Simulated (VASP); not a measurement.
Here is a VASP 6.6.1 calculation.

INCAR

```
PREC = Accurate
ENCUT = 520
EDIFF = 1E-7
ISMEAR = 0
SIGMA = 0.15
LREAL = F
LASPH = T
NELM = 80
ALGO = Normal
ISIF = 2
LWAVE = F
LCHARG = F
GGA = PS
NBANDS = 18
```

File KPOINTS:

```
regular mesh
0
Gamma
  12 12 10
```

The input POSCAR:

```
PtSe2
1.0
    3.7240006046      0.0000000000      0.0000000000
   -1.8620003023      3.3943957815      0.0000000000
    0.0000000000      0.0000000000      5.0620000000
Pt Se
1 2
Direct
    0.0000000000      0.0000000000      0.0000000000
    0.3333333333      0.6666666667      0.2500000000
    0.6666666667      0.3333333333      0.7500000000
```

Potentials or basis: VASP PAW PBE potentials, release 64 (Pt, Se).

Launch:

```sh
$ cat potpaw_PBE.64/Pt/POTCAR potpaw_PBE.64/Se/POTCAR > POTCAR
$ mpirun -np 1 vasp_std > vasp.out
```

(1) Estimate the largest force.

(2) Estimate the band gap on the k mesh.

(3) Estimate the pressure.

## Answers

(1) 0.245 eV/Å.

(2) zero (bands 11 and 12 overlap by 0.59 eV).

(3) -4.5 GPa.

Caveat: the cell differs from its parent crystal (strain +0.0525 x Voigt [0, 1, 0, 0, 0, 0]); the stress differs along the axes, from -8 to -2 GPa; the PAW data sets were made with another functional, which shifts forces and pressure a little; spin-orbit coupling is left out, which moves the levels of the heavy elements.

Timing: the PBEsol single point behind this (3 atoms in its input) took 4.1 min of wall time on one MPI rank of Intel Xeon Platinum 8488C (Sapphire Rapids). The host was shared, so the time is rough.
